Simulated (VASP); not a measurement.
## RaSi2: single point with PBEsol

RaSi2:

```
CELL_PARAMETERS angstrom
0.00000 3.66443 3.66443
3.66443 0.00000 3.66443
3.66443 3.66443 0.00000
ATOMIC_POSITIONS crystal
Ra 0.00000 0.00000 0.00000
Si 0.25000 0.25000 0.25000
Si 0.75000 0.75000 0.75000
```

```
Program                : VASP 6.6.1
Task                   : single point
Functional             : PBEsol
Potentials or basis    : VASP PAW PBE potentials, release 64 (Ra_sv, Si)
Cutoff                 : 500 eV
k mesh                 : 8 × 8 × 8
Occupations            : gaussian, width 0.05 eV
Spin                   : no spin polarisation
Dipole correction      : no
Further INCAR settings : ALGO = Normal; EDIFF = 1e-06; NBANDS = 16
```

```
Pressure               : 0.3 GPa
Band gap on the k mesh : zero (bands 9 and 10 overlap by 0.41 eV)
```

Levels at points of the mesh, in eV from the Fermi level:
```csv
k point,band 7,band 8,band 9,band 10,band 11,band 12
"(0.00, 0.00, 0.00)",-1.77,-1.77,-1.77,1.89,1.89,1.89
"(0.50, 0.00, 0.00)",-1.12,-1.12,0.08,0.20,0.84,0.84
"(0.50, 0.50, 0.00)",-2.75,-0.27,-0.27,1.42,1.42,2.64
```

Wall time 60 s on 1 thread of Intel Xeon 8259CL, on a shared host, peak memory 0.27 GiB.

Caveat: the PAW data sets were made with another functional, which shifts forces and pressure a little; spin-orbit coupling is left out, which moves the levels of the heavy elements.
